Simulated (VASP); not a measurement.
# Mn (Im-3m) in VASP: a series of runs

Mn is run at these levels: PBEsol, BLYP, PBE; tasks: single point.

All numbers are computed with VASP 6.6.1; they aren't measurements. Logs are shortened: lines on timing, memory, paths and dates and some standing lists are left out, and cuts for length are marked.

## 1. The cell of the first run

Symmetry: Im-3m, No. 229, cubic system. Conventional cell: a = 2.787 Å, b = 2.787 Å, c = 2.787 Å, α = 90.00°, β = 90.00°, γ = 90.00°. Mn (site symmetry m-3m) has 14 Mn at 2.41 to 2.79 Å within 3.2 Å.

## 2. Single point, PBEsol, collinear spin, ferromagnetic start

INCAR

```
PREC = Accurate
ENCUT = 500
EDIFF = 1E-6
ISMEAR = -1
SIGMA = 0.08617333262145177
LREAL = False
LASPH = True
NELM = 200
ALGO = Normal
ISIF = 2
LWAVE = False
LCHARG = True
ISPIN = 2
MAGMOM = 0.76
LORBIT = 11
LMAXMIX = 4
GGA = PS
LELF = True
LVHAR = True
NBANDS = 16
GGA_COMPAT = False
```

KPOINTS

```
Automatic mesh
0
Gamma
  2 2 2
  0.5 0.5 0.5
```

POSCAR

```
Mn
1.0
   -1.3932737400      1.3932737400      1.3932737400
    1.3932737400     -1.3932737400      1.3932737400
    1.3932737400      1.3932737400     -1.3932737400
Mn
1
Direct
    0.0000000000      0.0000000000      0.0000000000
```

Potentials or basis: VASP PAW PBE potentials, release 64 (Mn_pv).

Launch:

```
$ cat potpaw_PBE.64/Mn_pv/POTCAR > POTCAR
$ mpirun -np 1 vasp_std > vasp.out
```

OUTCAR:

```text
PREC = Accurate
   ENCUT = 500
   EDIFF = 1E-6
   ISMEAR = -1
   LREAL = False
   LASPH = True
   NELM = 200
   ISIF = 2
   ISPIN = 2
   LORBIT = 11
   GGA = PS

 ion  position               nearest neighbor table
   1  0.000  0.000  0.000-

  LATTYP: Found a body centered cubic cell.
 ALAT       =     2.7865474800

  Lattice vectors:

 A1 = (  -1.3932737400,   1.3932737400,   1.3932737400)
 A2 = (   1.3932737400,  -1.3932737400,   1.3932737400)
 A3 = (   1.3932737400,   1.3932737400,  -1.3932737400)

Analysis of symmetry for initial positions (statically):
=====================================================================
 Subroutine PRICEL returns:
 Original cell was already a primitive cell.

 Routine SETGRP: Setting up the symmetry group for a
 body centered cubic supercell.

 Subroutine GETGRP returns: Found 48 space group operations
 (whereof 48 operations were pure point group operations)
 out of a pool of 48 trial point group operations.

The static configuration has the point symmetry O_h .

Analysis of symmetry for dynamics (positions and initial velocities):
=====================================================================
 Subroutine PRICEL returns:
 Original cell was already a primitive cell.

 Routine SETGRP: Setting up the symmetry group for a
 body centered cubic supercell.

 Subroutine GETGRP returns: Found 48 space group operations
 (whereof 48 operations were pure point group operations)
 out of a pool of 48 trial point group operations.

The dynamic configuration has the point symmetry O_h .

Analysis of structural, dynamic, and magnetic symmetry:
=====================================================================
 Subroutine PRICEL returns:
 Original cell was already a primitive cell.

 Routine SETGRP: Setting up the symmetry group for a
 body centered cubic supercell.

 Subroutine GETGRP returns: Found 48 space group operations
 (whereof 48 operations were pure point group operations)
 out of a pool of 48 trial point group operations.

The overall configuration has the point symmetry O_h .

 Subroutine INISYM returns: Found 48 space group operations
 (whereof 48 operations are pure point group operations),
 and found     1 'primitive' translations

----------------------------------------------------------------------------------------

                                     Primitive cell

  volume of cell :      10.8186

  direct lattice vectors                    reciprocal lattice vectors
    -1.393273740  1.393273740  1.393273740     0.000000000  0.358867024  0.358867024
     1.393273740 -1.393273740  1.393273740     0.358867024  0.000000000  0.358867024
     1.393273740  1.393273740 -1.393273740     0.358867024  0.358867024  0.000000000

  length of vectors
     2.413220907  2.413220907  2.413220907     0.507514612  0.507514612  0.507514612

  position of ions in fractional coordinates (direct lattice)
     0.000000000  0.000000000  0.000000000

  ion indices of the primitive-cell ions
   primitive index   ion index
                 1           1

----------------------------------------------------------------------------------------

 KPOINTS: Automatic mesh

Automatic generation of k-mesh.
 Grid dimensions read from file:
 generate k-points for:    2    2    2

 Generating k-lattice:

  Cartesian coordinates                     Fractional coordinates (reciprocal lattice)
     0.000000000  0.179433512  0.179433512     0.500000000  0.000000000  0.000000000
     0.179433512  0.000000000  0.179433512     0.000000000  0.500000000  0.000000000
     0.179433512  0.179433512  0.000000000     0.000000000  0.000000000  0.500000000

  Length of vectors
     0.253757306  0.253757306  0.253757306

  Shift w.r.t. Gamma in fractional coordinates (k-lattice)
     0.500000000  0.500000000  0.500000000

 Subroutine IBZKPT returns following result:
 ===========================================

 Found      2 irreducible k-points:

 Following reciprocal coordinates:
            Coordinates               Weight
  0.250000  0.250000  0.250000      2.000000
 -0.250000  0.250000  0.250000      6.000000
   k-points           NKPTS =      2   k-points in BZ     NKDIM =      2   number of bands    NBANDS=     16
   number of dos      NEDOS =    301   number of ions     NIONS =      1
   total plane-waves  NPLWV =   5832
   dimension x,y,z NGX =    18 NGY =   18 NGZ =   18
   dimension x,y,z NGXF=    36 NGYF=   36 NGZF=   36
   ions per type =               1
   NGX,Y,Z   is equivalent  to a cutoff of  12.40, 12.40, 12.40 a.u.
   NGXF,Y,Z  is equivalent  to a cutoff of  24.80, 24.80, 24.80 a.u.
 SYSTEM =  unknown system
   PREC   = accura    normal or accurate (medium, high low for compatibility)
   ISTART =      0    job   : 0-new  1-cont  2-samecut
   ICHARG =      2    charge: 1-file 2-atom 10-const
   ISPIN  =      2    spin polarized calculation?
   LNONCOLLINEAR =      F non collinear calculations
   LSORBIT =      F    spin-orbit coupling
   LASPH  =      T    aspherical Exc in radial PAW
   ENCUT  =  500.0 eV  36.75 Ry    6.06 a.u.   4.40  4.40  4.40*2*pi/ulx,y,z
   NELM   =    200;   NELMIN=  2; NELMDL= -5     # of ELM steps
   EDIFF  = 0.1E-05   stopping-criterion for ELM
   LREAL  =      F    real-space projection
   EDIFFG = 0.1E-04   stopping-criterion for IOM
   NSW    =      0    number of steps for IOM
   IBRION =     -1    ionic relax: 0-MD 1-quasi-New 2-CG
   NFREE  =      0    steps in history (QN), initial steepest desc. (CG)
   ISIF   =      2    stress and relaxation
   ISYM   =      2    0-nonsym 1-usesym 2-fastsym
   POTIM  = 0.5000    time-step for ionic-motion
   TEBEG  =    0.0;   TEEND  =   0.0 temperature during run
   PSTRESS=    0.0 pullay stress
   NELECT =      13.0000    total number of electrons
   NUPDOWN=      -1.0000    fix difference up-down
   EMIN   =  10.00;   EMAX   =-10.00  energy-range for DOS
   EFERMI =   0.00;   METHOD = LEGACY
   ISMEAR =    -1;   SIGMA  =   0.09  broadening in eV -4-tet -1-fermi 0-gaus
   EFERMI_NEDOS =   21; number of points for ismear=-14 and -15
   IALGO  =     38    algorithm
   IMIX   =      4    mixing-type and parameters
     AMIX     =   0.40;   BMIX     =  1.00
     AMIX_MAG =   1.60;   BMIX_MAG =  1.00
  volume/ion in A,a.u.               =      10.82        73.01
  Fermi-wavevector in a.u.,A,eV,Ry     =   1.740468  3.289009 41.215184  3.029231
  Thomas-Fermi vector in A             =   2.813112
   LORBIT       =     11    0 simple, 1 ext, 2 COOP (PROOUT), +10 PAW based schemes
   GGA     = PS    functional components
   LHFCALC =     F    Hartree Fock is set to
   AEXX    =    0.0000 exact exchange contribution
   IVDW    =     0    specifies the selected vdW correction
   LEPSILON=     F    determine dielectric tensor
   LRPA    =     F    only Hartree local field effects (RPA)
 spin polarized calculation
  energy-cutoff  :      500.00
  volume of cell :       10.82
 maximum number of plane-waves:       277
 NGX is ok and might be reduce to    18
   NGX =  9   NGY =  9   NGZ =  9

 number of electron      13.0000003 magnetization       0.5149840

 Free energy of the ion-electron system (eV)
  ---------------------------------------------------
  ext. energy  EPLUGINS =         0.00000000
  ---------------------------------------------------
  free energy    TOTEN  =        -8.56629196 eV

  energy without entropy =       -8.47852073  energy(sigma->0) =       -8.52240634

 E-fermi :   9.8393     XC(G=0): -14.1587

 val. band max:        9.7815369108   @ k =  -0.2500   0.2500   0.2500
 cond. band min:      10.2207722564   @ k =  -0.2500   0.2500   0.2500
 fundamental gap:      0.4392353456
 Fermi energy:         9.8393089046

 spin component 1

 k-point     1 :       0.2500    0.2500    0.2500
  band No.  band energies     occupation
      1     -37.8846      1.00000
      2     -37.8846      1.00000
      3     -37.8846      1.00000
      4       7.4454      1.00000
      5       7.4454      1.00000
      6       7.4454      1.00000
      7      11.0989      0.00000
      8      11.0989      0.00000
      9      20.2712      0.00000
     10      20.2712      0.00000
     11      20.2712      0.00000
     12      22.7317      0.00000
     13      41.3018      0.00000
     14      48.5430      0.00000
     15      48.5430      0.00000
     16      48.5430      0.00000

 k-point     2 :      -0.2500    0.2500    0.2500
  band No.  band energies     occupation
      1     -37.9111      1.00000
      2     -37.7688      1.00000
      3     -37.7688      1.00000
      4       5.8964      1.00000
      5       8.0783      1.00000
      6       9.2307      0.99914
      7       9.2307      0.99914
      8      10.2208      0.01181
      9      12.1285      0.00000
     10      28.7940      0.00000
     11      28.9417      0.00000
     12      28.9417      0.00000
     13      31.0996      0.00000
     14      41.1434      0.00000
     15      45.1215      0.00000
     16      45.1215      0.00000
 Fermi energy:         9.8393089046

 spin component 2

 k-point     1 :       0.2500    0.2500    0.2500
  band No.  band energies     occupation
      1     -37.3891      1.00000
      2     -37.3891      1.00000
      3     -37.3891      1.00000
      4       7.8949      1.00000
      5       7.8949      1.00000
      6       7.8949      1.00000
      7      11.4011      0.00000
      8      11.4011      0.00000
      9      20.5810      0.00000
     10      20.5810      0.00000
     11      20.5810      0.00000
     12      23.0572      0.00000
     13      42.0617      0.00000
     14      48.6932      0.00000
     15      48.6932      0.00000
     16      48.6932      0.00000

 k-point     2 :      -0.2500    0.2500    0.2500
  band No.  band energies     occupation
      1     -37.4161      1.00000
      2     -37.2705      1.00000
      3     -37.2705      1.00000
      4       6.0840      1.00000
      5       8.3169      1.00000
      6       9.7815      0.66162
      7       9.7815      0.66160
      8      10.8110      0.00001
      9      12.4226      0.00000
     10      28.9363      0.00000
     11      29.2684      0.00000
     12      29.2684      0.00000
     13      31.2066      0.00000
     14      41.8938      0.00000
     15      45.3192      0.00000
     16      45.3192      0.00000

------------------------ aborting loop because EDIFF is reached ----------------------------------------

  FORCE on cell =-STRESS in cart. coord.  units (eV):
  Direction    XX          YY          ZZ          XY          YZ          ZX
  --------------------------------------------------------------------------------------
  -------------------------------------------------------------------------------------
  Total        0.9753043      0.9753043      0.9753043     -0.0000000      0.0000000     -0.0000000
  in kB      144.4379750    144.4379750    144.4379750     -0.0000000      0.0000000     -0.0000000
  external PRESSURE =     144.4379750 kB  Pullay stress =       0.0000000 kB

 VOLUME and BASIS-vectors are now :
 -----------------------------------------------------------------------------
  energy-cutoff  :      500.00
  volume of cell :       10.82
      direct lattice vectors                 reciprocal lattice vectors
    -1.393273740  1.393273740  1.393273740     0.000000000  0.358867024  0.358867024
     1.393273740 -1.393273740  1.393273740     0.358867024  0.000000000  0.358867024
     1.393273740  1.393273740 -1.393273740     0.358867024  0.358867024  0.000000000

 POSITION                                       TOTAL-FORCE (eV/Angst)
 -----------------------------------------------------------------------------------
      0.00000      0.00000      0.00000        -0.000000      0.000000      0.000000
 -----------------------------------------------------------------------------------
    total drift:                                0.000000      0.000000      0.000000

  FREE ENERGIE OF THE ION-ELECTRON SYSTEM (eV)
  ---------------------------------------------------
  free  energy   TOTEN  =        -8.5662919578 eV

  energy  without entropy=       -8.4785207254  energy(sigma->0) =       -8.52240634

 total charge

# of ion       s       p       d       tot
------------------------------------------
    1        0.393   6.482   5.043  11.917

 magnetization (x)

# of ion       s       p       d       tot
------------------------------------------
    1       -0.001   0.011   0.485   0.495
```

Wall time 3.9 s (1 thread of Intel Xeon Platinum 8488C (Sapphire Rapids), shared host); peak memory 0.12 GiB.

What came out:

```yaml
Free_energy: -8.5663 eV
Pressure: 14.4 GPa
Net_moment: 0.51 μB per cell
Site_moments: Mn +0.49 μB
Valence_electrons_inside_the_program's_atomic_spheres: Mn 11.92
```

Levels at points of the mesh, in eV from the Fermi level:
Spin up:
```csv
k point,band 4,band 5,band 6,band 7,band 8,band 9
"(0.25, 0.25, 0.25)",-2.39,-2.39,-2.39,1.26,1.26,10.43
```
Spin down:
| k point | band 2 | band 3 | band 4 | band 5 | band 6 | band 7 | band 8 | band 9 | band 10 | band 11 |
| --- | --- | --- | --- | --- | --- | --- | --- | --- | --- | --- |
| (0.25, 0.25, 0.25) | -47.23 | -47.23 | -1.94 | -1.94 | -1.94 | 1.56 | 1.56 | 10.74 | 10.74 | 10.74 |

Caveat: the k points lie up to 1.59 Å⁻¹ apart; the PAW data sets were made with another functional, which shifts forces and pressure a little.

## 3. Single point, BLYP

INCAR

```
SYSTEM = Mn
  PREC = Accurate
  ENCUT = 500
  EDIFF = 1E-6
  ISMEAR = 0
  SIGMA = 0.1
  LREAL = .False.
  LASPH = .True.
  NELM = 120
  ALGO = Normal
  ISIF = 2
  LWAVE = .False.
  LCHARG = .True.
  GGA = B5
  ALDAX = 1.0
  AGGAX = 1.0
  AGGAC = 1.0
  ALDAC = 0.0
  LELF = .True.
  LVHAR = .True.
  ISYM = 0
  NBANDS = 12
  GGA_COMPAT = .False.
```

KPOINTS

```
Automatic mesh
0
Gamma
  3 8 1
  0 0 0
```

POSCAR is that of step 2.

Potentials or basis: VASP PAW PBE potentials, release 64 (Mn_pv).

Launch:

```
$ cat potpaw_PBE.64/Mn_pv/POTCAR > POTCAR
$ mpirun -np 1 vasp_std > vasp.out
```

It took 5.7 s on 1 thread of Intel Xeon Platinum 8488C (Sapphire Rapids), shared host; peak memory 0.11 GiB.

The run converged, but its numbers aren't listed here, since they failed a check.

Caveat: the k points lie up to 3.19 Å⁻¹ apart; the PAW data sets were made with another functional, which shifts forces and pressure a little; the run has no spin polarisation.

[end of part 1 of 2]
